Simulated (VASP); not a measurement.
# Al3GaN4 (Pm) in VASP: a series of runs

Al3GaN4 is run at these levels: LDA; tasks: single point, relaxation of cell and atoms.

Program: VASP 6.6.1. These are calculated values, not measurements. Logs are shortened: lines on timing, memory, paths and dates and some standing lists are left out, and cuts for length are marked.

## Step 1: The cell of the first run

Symmetry: Pm, No. 6, monoclinic system. The conventional cell has a = 5.002 Å, b = 3.104 Å, c = 5.372 Å, α = 90.00°, β = 90.03°, γ = 90.00°. Within 2.5 Å of Al (site symmetry m) lie 4 N at 1.87 to 1.89 Å. Within 2.5 Å of Al (site symmetry m) lie 4 N at 1.88 to 1.89 Å. Al (site symmetry m) has 4 N at 1.88 to 1.89 Å within 2.5 Å. Ga (site symmetry m) has 4 N at 1.92 to 1.94 Å within 2.5 Å. N (site symmetry m) has 3 Al at 1.88 Å and 1 Ga at 1.94 Å within 2.5 Å. N (site symmetry m) has 4 Al at 1.89 Å within 2.5 Å. Within 2.5 Å of N (site symmetry m) lie 2 Al at 1.87 to 1.88 Å and 2 Ga at 1.92 Å. Within 2.5 Å of N (site symmetry m) lie 3 Al at 1.88 to 1.89 Å and 1 Ga at 1.93 Å.

## Step 2: Single point, LDA

INCAR

```
  PREC = Accurate
  ENCUT = 520
  EDIFF = 1E-7
  ISMEAR = 0
  SIGMA = 0.02
  LREAL = False
  LASPH = True
  NELM = 60
  ALGO = Normal
  ISIF = 2
  LWAVE = False
  LCHARG = False
  GGA = CA
  NBANDS = 31
```

KPOINTS

```
Automatic mesh
0
Gamma
  6 8 4
```

POSCAR

```
Al3GaN4
1.0
    5.0018780706      0.0000000000      0.0000963294
    0.0000000000      3.1041560356      0.0000000000
   -0.0032286357      0.0000000000      5.3723493375
Al Ga N
3 1 4
Direct
    0.5003093332      0.5000000000      0.1673455505
    0.0008760620      0.5000000000      0.8347696280
    0.0010858372      0.0000000000      0.3317182546
    0.4993092837      0.0000000000      0.6662220465
    0.1115194601      0.0000000000      0.6663494726
    0.1224312747      0.5000000000      0.1671296696
    0.6249423254      0.5000000000      0.8398834954
    0.6231254236      0.0000000000      0.3265828829
```

Potentials or basis: VASP PAW LDA potentials, release 64 (Al, Ga_d, N).

Launch:

```
cat potpaw_LDA.64/Al/POTCAR potpaw_LDA.64/Ga_d/POTCAR potpaw_LDA.64/N/POTCAR > POTCAR
mpirun -np 1 vasp_std > vasp.out
```

OUTCAR:

```text
PREC = Accurate
   ENCUT = 520
   EDIFF = 1E-7
   ISMEAR = 0
   LREAL = False
   LASPH = True
   NELM = 60
   ISIF = 2
   GGA = CA

 ion  position               nearest neighbor table
   1  0.500  0.500  0.167-   7 1.87   8 1.88   8 1.88   6 1.89   3 3.07   3 3.07   2 3.07   3 3.08
                             3 3.08   2 3.08   4 3.10   4 3.10   4 3.11   4 3.11
   2  0.001  0.500  0.835-   5 1.88   5 1.88   7 1.88   6 1.89   1 3.07   4 3.07   4 3.07   1 3.08
                             4 3.09   4 3.09   3 3.09   3 3.09   3 3.12   3 3.12
   3  0.001  0.000  0.332-   5 1.88   6 1.89   6 1.89   8 1.89   1 3.07   1 3.07   4 3.07   1 3.08
                             1 3.08   4 3.09   2 3.09   2 3.09   2 3.12   2 3.12
   4  0.499  0.000  0.666-   7 1.92   7 1.92   8 1.93   5 1.94   3 3.07   2 3.07   2 3.07   2 3.09
                             2 3.09   3 3.09   1 3.10   1 3.10   1 3.11   1 3.11
   5  0.112  0.000  0.666-   2 1.88   2 1.88   3 1.88   4 1.94
   6  0.122  0.500  0.167-   2 1.89   3 1.89   3 1.89   1 1.89
   7  0.625  0.500  0.840-   1 1.87   2 1.88   4 1.92   4 1.92
   8  0.623  0.000  0.327-   1 1.88   1 1.88   3 1.89   4 1.93

  LATTYP: Found a simple monoclinic cell.
 ALAT       =     5.0018780715
 B/A-ratio  =     0.6205981016
 C/A-ratio  =     1.0740666267
 COS(beta)  =    -0.0005817140

  Lattice vectors:

 A1 = (   5.0018780706,   0.0000000000,   0.0000963294)
 A2 = (   0.0000000000,   3.1041560356,   0.0000000000)
 A3 = (  -0.0032286357,   0.0000000000,   5.3723493375)

Analysis of symmetry for initial positions (statically):
=====================================================================
 Subroutine PRICEL returns:
 Original cell was already a primitive cell.

 Routine SETGRP: Setting up the symmetry group for a
 simple monoclinic supercell.

 Subroutine GETGRP returns: Found  2 space group operations
 (whereof  2 operations were pure point group operations)
 out of a pool of  4 trial point group operations.

The static configuration has the point symmetry C_1h.

Analysis of symmetry for dynamics (positions and initial velocities):
=====================================================================
 Subroutine PRICEL returns:
 Original cell was already a primitive cell.

 Routine SETGRP: Setting up the symmetry group for a
 simple monoclinic supercell.

 Subroutine GETGRP returns: Found  2 space group operations
 (whereof  2 operations were pure point group operations)
 out of a pool of  4 trial point group operations.

The dynamic configuration has the point symmetry C_1h.

 Subroutine INISYM returns: Found  2 space group operations
 (whereof  2 operations are pure point group operations),
 and found     1 'primitive' translations

----------------------------------------------------------------------------------------

                                     Primitive cell

  volume of cell :      83.4144

  direct lattice vectors                    reciprocal lattice vectors
     5.001878071  0.000000000  0.000096329     0.199924903  0.000000000  0.000120149
     0.000000000  3.104156036  0.000000000     0.000000000  0.322148754  0.000000000
    -0.003228636  0.000000000  5.372349338    -0.000003585  0.000000000  0.186138303

  length of vectors
     5.001878072  3.104156036  5.372350308     0.199924939  0.322148754  0.186138303

  position of ions in fractional coordinates (direct lattice)
     0.500309333  0.500000000  0.167345551
     0.000876062  0.500000000  0.834769628
     0.001085837  0.000000000  0.331718255
     0.499309284  0.000000000  0.666222047
     0.111519460  0.000000000  0.666349473
     0.122431275  0.500000000  0.167129670
     0.624942325  0.500000000  0.839883495
     0.623125424  0.000000000  0.326582883

  ion indices of the primitive-cell ions
   primitive index   ion index
                 1           1
                 2           2
                 3           3
                 4           4
                 5           5
                 6           6
                 7           7
                 8           8

----------------------------------------------------------------------------------------

 KPOINTS: Automatic mesh

Automatic generation of k-mesh.
 Grid dimensions read from file:
 generate k-points for:    6    8    4

 Generating k-lattice:

  Cartesian coordinates                     Fractional coordinates (reciprocal lattice)
     0.033320817  0.000000000  0.000020025     0.166666667  0.000000000  0.000000000
     0.000000000  0.040268594  0.000000000     0.000000000  0.125000000  0.000000000
    -0.000000896  0.000000000  0.046534576     0.000000000  0.000000000  0.250000000

  Length of vectors
     0.033320823  0.040268594  0.046534576

  Shift w.r.t. Gamma in fractional coordinates (k-lattice)
     0.000000000  0.000000000  0.000000000

 Subroutine IBZKPT returns following result:
 ===========================================

 Found     70 irreducible k-points:

 Following reciprocal coordinates:
            Coordinates               Weight
  0.000000  0.000000  0.000000      1.000000
  0.166667  0.000000  0.000000      2.000000
  0.333333  0.000000  0.000000      2.000000
  0.500000  0.000000  0.000000      1.000000
  0.000000  0.125000  0.000000      2.000000
  0.166667  0.125000  0.000000      4.000000
[... 16 lines left out ...]
  0.333333  0.000000  0.250000      2.000000
  0.500000  0.000000  0.250000      2.000000
 [... further k-points ...]
   k-points           NKPTS =     70   k-points in BZ     NKDIM =     70   number of bands    NBANDS=     31
   number of dos      NEDOS =    301   number of ions     NIONS =      8
   total plane-waves  NPLWV =  38400
   dimension x,y,z NGX =    40 NGY =   24 NGZ =   40
   dimension x,y,z NGXF=    80 NGYF=   48 NGZF=   80
   ions per type =               3   1   4
   NGX,Y,Z   is equivalent  to a cutoff of  13.29, 12.85, 12.38 a.u.
   NGXF,Y,Z  is equivalent  to a cutoff of  26.59, 25.71, 24.76 a.u.
 SYSTEM =  unknown system
   PREC   = accura    normal or accurate (medium, high low for compatibility)
   ISTART =      0    job   : 0-new  1-cont  2-samecut
   ICHARG =      2    charge: 1-file 2-atom 10-const
   ISPIN  =      1    spin polarized calculation?
   LNONCOLLINEAR =      F non collinear calculations
   LSORBIT =      F    spin-orbit coupling
   LASPH  =      T    aspherical Exc in radial PAW
   ENCUT  =  520.0 eV  38.22 Ry    6.18 a.u.   9.30  5.77  9.99*2*pi/ulx,y,z
   NELM   =     60;   NELMIN=  2; NELMDL= -5     # of ELM steps
   EDIFF  = 0.1E-06   stopping-criterion for ELM
   LREAL  =      F    real-space projection
   EDIFFG = 0.1E-05   stopping-criterion for IOM
   NSW    =      0    number of steps for IOM
   IBRION =     -1    ionic relax: 0-MD 1-quasi-New 2-CG
   NFREE  =      0    steps in history (QN), initial steepest desc. (CG)
   ISIF   =      2    stress and relaxation
   ISYM   =      2    0-nonsym 1-usesym 2-fastsym
   POTIM  = 0.5000    time-step for ionic-motion
   TEBEG  =    0.0;   TEEND  =   0.0 temperature during run
   PSTRESS=    0.0 pullay stress
   NELECT =      42.0000    total number of electrons
   NUPDOWN=      -1.0000    fix difference up-down
   EMIN   =  10.00;   EMAX   =-10.00  energy-range for DOS
   EFERMI =   0.00;   METHOD = LEGACY
   ISMEAR =     0;   SIGMA  =   0.02  broadening in eV -4-tet -1-fermi 0-gaus
   EFERMI_NEDOS =   21; number of points for ismear=-14 and -15
   IALGO  =     38    algorithm
   IMIX   =      4    mixing-type and parameters
     AMIX     =   0.40;   BMIX     =  1.00
     AMIX_MAG =   1.60;   BMIX_MAG =  1.00
  volume/ion in A,a.u.               =      10.43        70.36
  Fermi-wavevector in a.u.,A,eV,Ry     =   1.302400  2.461179 23.078815  1.696245
  Thomas-Fermi vector in A             =   2.433470
   LORBIT       =      0    0 simple, 1 ext, 2 COOP (PROOUT), +10 PAW based schemes
   GGA     = CA    functional components
   LHFCALC =     F    Hartree Fock is set to
   AEXX    =    0.0000 exact exchange contribution
   IVDW    =     0    specifies the selected vdW correction
   LEPSILON=     F    determine dielectric tensor
   LRPA    =     F    only Hartree local field effects (RPA)
 non-spin polarized calculation
 Gauss-broadening in eV      SIGMA  =   0.02
  energy-cutoff  :      520.00
  volume of cell :       83.41
 maximum number of plane-waves:      2266
 NGX is ok and might be reduce to    40

 number of electron      41.9999992 magnetization

 Free energy of the ion-electron system (eV)
  ---------------------------------------------------
  ext. energy  EPLUGINS =         0.00000000
  ---------------------------------------------------
  free energy    TOTEN  =       -63.18134001 eV

  energy without entropy =      -63.18134001  energy(sigma->0) =      -63.18134001

 E-fermi :   6.0179     XC(G=0): -11.5943

 val. band max:        5.8744900237   @ k =   0.0000   0.0000   0.0000
 cond. band min:       9.6519419393   @ k =   0.0000   0.0000   0.0000
 fundamental gap:      3.7774519156
 Fermi energy:         6.0179156112

 k-point     1 :       0.0000    0.0000    0.0000
  band No.  band energies     occupation
      1      -9.5021      2.00000
      2      -8.1402      2.00000
      3      -8.0824      2.00000
      4      -7.0799      2.00000
      5      -7.0488      2.00000
      6      -6.9784      2.00000
[... 23 lines left out ...]
     30      16.8884      0.00000
     31      16.9684      0.00000

 k-point     2 :       0.1667    0.0000    0.0000
  band No.  band energies     occupation
      1      -9.4006      2.00000
      2      -8.1637      2.00000
      3      -8.0749      2.00000
      4      -7.1159      2.00000
      5      -7.0801      2.00000
      6      -6.9868      2.00000
[... 740 lines left out ...]
 k-point    24 :       0.5000    0.0000    0.2500
  band No.  band energies     occupation
      1      -8.7204      2.00000
      2      -8.3757      2.00000
      3      -8.0939      2.00000
      4      -7.4683      2.00000
      5      -7.0811      2.00000
      6      -6.9825      2.00000
[... 23 lines left out ...]
     30      16.7194      0.00000
     31      17.3162      0.00000

 [... further k-points ...]

------------------------ aborting loop because EDIFF is reached ----------------------------------------

  FORCE on cell =-STRESS in cart. coord.  units (eV):
  Direction    XX          YY          ZZ          XY          YZ          ZX
  --------------------------------------------------------------------------------------
  -------------------------------------------------------------------------------------
  Total        0.3918961      0.3933476      0.3955931      0.0000000      0.0000000      0.0007268
  in kB        7.5273239      7.5552043      7.5983346      0.0000000      0.0000000      0.0139600
  external PRESSURE =       7.5602876 kB  Pullay stress =       0.0000000 kB

 VOLUME and BASIS-vectors are now :
 -----------------------------------------------------------------------------
  energy-cutoff  :      520.00
  volume of cell :       83.41
      direct lattice vectors                 reciprocal lattice vectors
     5.001878071  0.000000000  0.000096329     0.199924903  0.000000000  0.000120149
     0.000000000  3.104156036  0.000000000     0.000000000  0.322148754  0.000000000
    -0.003228636  0.000000000  5.372349338    -0.000003585  0.000000000  0.186138303

 POSITION                                       TOTAL-FORCE (eV/Angst)
 -----------------------------------------------------------------------------------
      2.50195      1.55208      0.89909        -0.000389      0.000000      0.000541
      0.00169      1.55208      4.48467         0.000236      0.000000      0.002137
      0.00436      0.00000      1.78211        -0.000520      0.000000     -0.002201
      2.49533      0.00000      3.57923        -0.001096      0.000000     -0.001929
      0.55566      0.00000      3.57987        -0.023916      0.000000     -0.000435
      0.61185      1.55208      0.89789         0.001377      0.000000      0.000998
      3.12317      1.55208      4.51221         0.016567      0.000000      0.024958
      3.11574      0.00000      1.75458         0.007742      0.000000     -0.024069
 -----------------------------------------------------------------------------------
    total drift:                                0.001096     -0.000000     -0.001337

  FREE ENERGIE OF THE ION-ELECTRON SYSTEM (eV)
  ---------------------------------------------------
  free  energy   TOTEN  =       -63.1813400098 eV

  energy  without entropy=      -63.1813400098  energy(sigma->0) =      -63.18134001
```

Wall time 81 s (1 thread of AMD EPYC 9R45 (Zen 5), shared host); peak memory 0.24 GiB.

What came out:

- Free energy: -63.1813 eV
- Pressure: 0.8 GPa
- Largest force: 0.030 eV/Å
- Band gap on the k mesh: 3.78 eV

Forces on the atoms (eV/Å):
```
Al   0.000  0.000  0.001
Al   0.000  0.000  0.002
Al  -0.001  0.000 -0.002
Ga  -0.001  0.000 -0.002
N   -0.024  0.000  0.000
N    0.001  0.000  0.001
N    0.017  0.000  0.025
N    0.008  0.000 -0.024
```

Levels at points of the mesh, in eV from the valence-band top:
```tsv
k point	band 17	band 18	band 19	band 20	band 21	band 22	band 23	band 24	band 25	band 26
(0.00, 0.00, 0.00)	-0.90	-0.76	-0.09	-0.01	0.00	3.78	5.49	5.93	6.15	7.77
(0.50, 0.00, 0.00)	-1.33	-0.67	-0.67	-0.33	-0.28	4.90	5.28	5.85	6.28	8.59
(0.00, 0.50, 0.00)	-2.95	-1.94	-1.86	-1.60	-1.52	5.63	5.65	7.69	7.87	8.09
(0.50, 0.50, 0.00)	-3.02	-1.21	-1.20	-1.17	-0.93	6.20	6.52	6.57	6.60	8.39
(0.00, 0.00, 0.50)	-1.60	-0.58	-0.56	-0.41	-0.21	5.69	5.96	7.05	7.47	7.84
(0.50, 0.00, 0.50)	-1.49	-1.24	-1.18	-1.15	-0.76	5.99	6.24	6.39	6.54	8.27
(0.00, 0.50, 0.50)	-2.25	-2.00	-1.91	-0.79	-0.65	5.22	5.62	5.82	5.93	7.16
(0.50, 0.50, 0.50)	-1.63	-1.55	-1.46	-1.44	-1.21	4.75	5.15	5.21	5.24	7.86
```

(Continued in part 2 of 2.)
